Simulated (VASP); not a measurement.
# SnF3 (P1) in VASP: a series of runs

SnF3 is run at these levels: PBE, PBE+D4; tasks: single point.

Program: VASP 6.6.1. These are calculated values, not measurements. Logs are shortened: lines on timing, memory, paths and dates and some standing lists are left out, and cuts for length are marked.

## Step 1: The cell of the first run

The typed cell holds 4 atoms: a = 4.012 Å, b = 4.002 Å, c = 4.866 Å, α = 65.34°, β = 65.42°, γ = 89.62°.

## Step 2: Single point, PBE

INCAR reads:

```
PREC = Accurate
ENCUT = 520
EDIFF = 1E-6
ISMEAR = -1
SIGMA = 0.0647
LREAL = F
LASPH = T
NELM = 120
ALGO = Normal
ISIF = 2
LWAVE = F
LCHARG = F
GGA = PE
NBANDS = 26
GGA_COMPAT = F
```

KPOINTS reads:

```
Automatic mesh
0
Gamma
  5 5 5
```

POSCAR reads:

```
SnF3
1.0
    0.0133980000      4.0122910000     -0.0024790000
    4.0015770000      0.0133980000     -0.0082880000
    2.0156020000      2.0152710000     -3.9440110000
Sn F
1 3
Direct
    0.0254810000      0.9675700000      0.9701360000
    0.2032120000      0.2306980000      0.5295220000
    0.8296810000      0.7538530000      0.4799870000
    0.0041800000      0.4743750000      0.0289080000
```

Potentials or basis: VASP PAW PBE potentials, release 64 (Sn_d, F).

The run is started by

```bash
$ cat potpaw_PBE.64/Sn_d/POTCAR potpaw_PBE.64/F/POTCAR > POTCAR
$ mpirun -np 1 vasp_std > vasp.out
```

OUTCAR:

```text
PREC = Accurate
   ENCUT = 520
   EDIFF = 1E-6
   ISMEAR = -1
   LREAL = F
   LASPH = T
   NELM = 120
   ISIF = 2
   GGA = PE

 ion  position               nearest neighbor table
   1  0.025  0.968  0.970-   2 1.75   4 1.87   3 2.03   4 2.16
   2  0.203  0.231  0.530-   1 1.75
   3  0.830  0.754  0.480-   1 2.03
   4  0.004  0.474  0.029-   1 1.87   1 2.16

  LATTYP: Found a triclinic cell.
 ALAT       =     4.0016080123
 B/A-ratio  =     1.4208346406
 C/A-ratio  =     1.2122725381
 COS(alpha) =     0.0015175576
 COS(beta)  =     0.4130384270
 COS(gamma) =     0.7085317847

  Lattice vectors:

 A1 = (  -4.0015770000,  -0.0133980000,   0.0082880000)
 A2 = (  -4.0149750000,  -4.0256890000,   0.0107670000)
 A3 = (  -2.0022040000,   1.9970200000,   3.9415320000)

Analysis of symmetry for initial positions (statically):
=====================================================================
 Subroutine PRICEL returns:
 Original cell was already a primitive cell.

 Routine SETGRP: Setting up the symmetry group for a
 triclinic supercell.

 Subroutine GETGRP returns: Found  1 space group operations
 (whereof  1 operations were pure point group operations)
 out of a pool of  2 trial point group operations.

The static configuration has the point symmetry C_1 .

Analysis of symmetry for dynamics (positions and initial velocities):
=====================================================================
 Subroutine PRICEL returns:
 Original cell was already a primitive cell.

 Routine SETGRP: Setting up the symmetry group for a
 triclinic supercell.

 Subroutine GETGRP returns: Found  1 space group operations
 (whereof  1 operations were pure point group operations)
 out of a pool of  2 trial point group operations.

The dynamic configuration has the point symmetry C_1 .

 Subroutine INISYM returns: Found  1 space group operations
 (whereof  1 operations are pure point group operations),
 and found     1 'primitive' translations

----------------------------------------------------------------------------------------

                                     Primitive cell

  volume of cell :      63.2356

  direct lattice vectors                    reciprocal lattice vectors
     0.013398000  4.012291000 -0.002479000    -0.000571502  0.249314603  0.127100195
     4.001577000  0.013398000 -0.008288000     0.250168008 -0.000756618  0.127462714
[... 82 lines left out ...]
   ICHARG =      2    charge: 1-file 2-atom 10-const
   ISPIN  =      1    spin polarized calculation?
   LNONCOLLINEAR =      F non collinear calculations
   LSORBIT =      F    spin-orbit coupling
   LASPH  =      T    aspherical Exc in radial PAW
   ENCUT  =  520.0 eV  38.22 Ry    6.18 a.u.   7.46  7.44  9.05*2*pi/ulx,y,z
   NELM   =    120;   NELMIN=  2; NELMDL= -5     # of ELM steps
   EDIFF  = 0.1E-05   stopping-criterion for ELM
   LREAL  =      F    real-space projection
   EDIFFG = 0.1E-04   stopping-criterion for IOM
   NSW    =      0    number of steps for IOM
   IBRION =     -1    ionic relax: 0-MD 1-quasi-New 2-CG
   NFREE  =      0    steps in history (QN), initial steepest desc. (CG)
   ISIF   =      2    stress and relaxation
   ISYM   =      2    0-nonsym 1-usesym 2-fastsym
   POTIM  = 0.5000    time-step for ionic-motion
   TEBEG  =    0.0;   TEEND  =   0.0 temperature during run
   PSTRESS=    0.0 pullay stress
   NELECT =      35.0000    total number of electrons
   NUPDOWN=      -1.0000    fix difference up-down
   EMIN   =  10.00;   EMAX   =-10.00  energy-range for DOS
   EFERMI =   0.00;   METHOD = LEGACY
   ISMEAR =    -1;   SIGMA  =   0.06  broadening in eV -4-tet -1-fermi 0-gaus
   EFERMI_NEDOS =   21; number of points for ismear=-14 and -15
   IALGO  =     38    algorithm
   IMIX   =      4    mixing-type and parameters
     AMIX     =   0.40;   BMIX     =  1.00
     AMIX_MAG =   1.60;   BMIX_MAG =  1.00
  volume/ion in A,a.u.               =      15.81       106.68
  Fermi-wavevector in a.u.,A,eV,Ry     =   1.344137  2.540051 24.581715  1.806705
  Thomas-Fermi vector in A             =   2.472155
   LORBIT       =      0    0 simple, 1 ext, 2 COOP (PROOUT), +10 PAW based schemes
   GGA     = PE    functional components
[... 5 lines left out ...]
 non-spin polarized calculation
  energy-cutoff  :      520.00
  volume of cell :       63.24
 maximum number of plane-waves:      1723
 NGX is ok and might be reduce to    30
   NGX = 15   NGY = 15   NGZ = 19

 number of electron      34.9999994 magnetization

 Free energy of the ion-electron system (eV)
  ---------------------------------------------------
  ext. energy  EPLUGINS =         0.00000000
  ---------------------------------------------------
  free energy    TOTEN  =       -15.39759383 eV

  energy without entropy =      -15.37614076  energy(sigma->0) =      -15.38686730

 E-fermi :   3.2700     XC(G=0):  -9.1185

 val. band max:        3.2220363666   @ k =  -0.2000   0.2000   0.4000
 cond. band min:       3.3053238159   @ k =  -0.2000   0.4000   0.0000
 fundamental gap:      0.0832874493
 Fermi energy:         3.2700338079

 k-point     1 :       0.0000    0.0000    0.0000
  band No.  band energies     occupation
      1     -22.8682      2.00000
      2     -22.4894      2.00000
      3     -19.6737      2.00000
      4     -19.0070      2.00000
      5     -18.9063      2.00000
      6     -18.7363      2.00000
[... 685 lines left out ...]
     25      15.6362      0.00000
     26      16.9173      0.00000

 [... further k-points ...]

------------------------ aborting loop because EDIFF is reached ----------------------------------------

  FORCE on cell =-STRESS in cart. coord.  units (eV):
  Direction    XX          YY          ZZ          XY          YZ          ZX
  --------------------------------------------------------------------------------------
  -------------------------------------------------------------------------------------
  Total       10.6799617      0.8968737     12.7398471     -0.2293761     -1.5813212      1.9088087
  in kB      270.5942960     22.7237616    322.7848601     -5.8116182    -40.0653579     48.3627901
  external PRESSURE =     205.3676392 kB  Pullay stress =       0.0000000 kB

 VOLUME and BASIS-vectors are now :
 -----------------------------------------------------------------------------
  energy-cutoff  :      520.00
  volume of cell :       63.24
      direct lattice vectors                 reciprocal lattice vectors
     0.013398000  4.012291000 -0.002479000    -0.000571502  0.249314603  0.127100195
     4.001577000  0.013398000 -0.008288000     0.250168008 -0.000756618  0.127462714
     2.015602000  2.015271000 -3.944011000    -0.000525347 -0.000155116 -0.253896729

 POSITION                                       TOTAL-FORCE (eV/Angst)
 -----------------------------------------------------------------------------------
      5.82756      2.07029     -3.83431         2.459190      0.537758     -6.262189
      1.99318      1.88557     -2.09086         0.610510     -0.079648      6.842695
      3.99518      4.30633     -1.90138         0.076914     -0.465721     -0.474089
      1.95657      0.08138     -0.11796        -3.146614      0.007610     -0.106418
 -----------------------------------------------------------------------------------
    total drift:                               -0.000020     -0.000027      0.000158

  FREE ENERGIE OF THE ION-ELECTRON SYSTEM (eV)
  ---------------------------------------------------
  free  energy   TOTEN  =       -15.3975938329 eV

  energy  without entropy=      -15.3761407576  energy(sigma->0) =      -15.38686730
```

stdout:

```text
POSCAR found type information on POSCAR SnF
 POSCAR found :  2 types and       4 ions
 scaLAPACK will be used
 LDA part: xc-table for (Slater+PW92), standard interpolation
 POSCAR, INCAR and KPOINTS ok, starting setup
 FFT: planning ... GRIDC
 FFT: planning ... GRID_SOFT
 FFT: planning ... GRID
 WAVECAR not read
 entering main loop
```

Wall time 70 s (1 thread of Intel Xeon 8481C, shared host); peak memory 0.23 GiB.

Results:

- Free energy: -15.3976 eV
- Pressure: 20.5 GPa
- Largest force: 6.870 eV/Å
- Band gap on the k mesh: zero (an odd number of electrons rules out a gap without spin polarisation)

Forces in eV/Å, atoms in the order of the input:
```
Sn   2.459  0.538 -6.262
F    0.611 -0.080  6.843
F    0.077 -0.466 -0.474
F   -3.147  0.008 -0.106
```

Caveat: the stress differs along the axes, from 2 to 32 GPa; spin-orbit coupling is left out, which moves the levels of the heavy elements; an odd number of electrons without spin polarisation forces a metal; a magnetic or distorted state may lie lower.

## Step 3: Single point, PBE+D4

INCAR reads:

```
ALGO = Normal
EDIFF = 1E-6
ENCUT = 520
GGA = PE
GGA_COMPAT = F
ISIF = 2
ISMEAR = -1
IVDW = 13
LASPH = T
LCHARG = T
LELF = T
LREAL = F
LVHAR = T
LWAVE = F
NBANDS = 26
NELM = 120
PREC = Accurate
SIGMA = 0.0647
```

KPOINTS reads:

```
k-points
0
Gamma
  5 5 5
```

POSCAR is that of step 2.

Potentials or basis: VASP PAW PBE potentials, release 64 (Sn_d, F).

The run is started by

```bash
$ cat potpaw_PBE.64/Sn_d/POTCAR potpaw_PBE.64/F/POTCAR > POTCAR
$ mpirun -np 1 vasp_std > vasp.out
```

Run time: 74 s. Hardware: 1 thread of Intel Xeon 8481C, shared host; peak memory 0.23 GiB.

The run converged. Its results:

| Item | Value |
| --- | --- |
| Free energy | -15.9712 eV |
| Pressure | 19.0 GPa |
| Largest force | 6.875 eV/Å |
| Band gap on the k mesh | zero (an odd number of electrons rules out a gap without spin polarisation) |
| Dispersion energy per atom | -0.143 eV |

Forces in eV/Å, atoms in the order of the input:
```
Sn   2.455  0.538 -6.259
F    0.610 -0.076  6.847
F    0.077 -0.470 -0.480
F   -3.142  0.008 -0.108
```

Stress tensor (GPa, compression positive):
```
25.68 -0.58  4.83
-0.58  0.73 -4.05
 4.83 -4.05 30.70
```

Levels at points of the mesh, in eV from the Fermi level:
```tsv
k point	band 13	band 14	band 15	band 16	band 17	band 18	band 19	band 20	band 21	band 22
(0.00, 0.00, 0.00)	-5.43	-5.32	-4.93	-3.74	-3.41	-1.99	4.18	7.33	8.01	8.81
```

Caveat: the stress differs along the axes, from 1 to 31 GPa; spin-orbit coupling is left out, which moves the levels of the heavy elements; an odd number of electrons without spin polarisation forces a metal; a magnetic or distorted state may lie lower.

## Step 4: Single point, PBE

INCAR reads:

```
SYSTEM = SnF3
PREC = Accurate ; ENCUT = 520
EDIFF = 1E-6 ; ISMEAR = -1
SIGMA = 0.0647 ; LREAL = .FALSE.
LASPH = .TRUE. ; NELM = 120
ALGO = Normal ; ISIF = 2
LWAVE = .FALSE. ; LCHARG = .TRUE.
GGA = PE ; LELF = .TRUE.
LVHAR = .TRUE. ; NBANDS = 26
GGA_COMPAT = .FALSE.
```

KPOINTS reads:

```
Automatic mesh
0
G
  5 5 5
  0 0 0
```

POSCAR is that of step 3.

The run is started by

```bash
$ cat potpaw_PBE.64/Sn_d/POTCAR potpaw_PBE.64/F/POTCAR > POTCAR
$ mpirun -np 1 vasp_std > vasp.out
```

It took 73 s on 1 thread of Intel Xeon 8481C, shared host; peak memory 0.23 GiB.

Results (log left out):

| Property | Result |
| --- | --- |
| Free energy | -15.3976 eV |
| Pressure | 20.5 GPa |
| Largest force | 6.870 eV/Å |
| Band gap on the k mesh | zero (an odd number of electrons rules out a gap without spin polarisation) |

Forces in eV/Å, atoms in the order of the input:
```
Sn   2.459  0.538 -6.262
F    0.611 -0.080  6.843
F    0.077 -0.466 -0.474
F   -3.147  0.008 -0.106
```

Stress tensor (GPa, compression positive):
```
27.06 -0.58  4.84
-0.58  2.27 -4.01
 4.84 -4.01 32.28
```

Levels at points of the mesh, in eV from the Fermi level:
```
           k point  band 15  band 16  band 17  band 18  band 19  band 20
(0.00, 0.00, 0.00)    -4.93    -3.74    -3.41    -1.99     4.18     7.33
```

Caveat: the stress differs along the axes, from 2 to 32 GPa; spin-orbit coupling is left out, which moves the levels of the heavy elements; an odd number of electrons without spin polarisation forces a metal; a magnetic or distorted state may lie lower.

The gap in the log of VASP goes by the Fermi energy; the results here count the filled bands.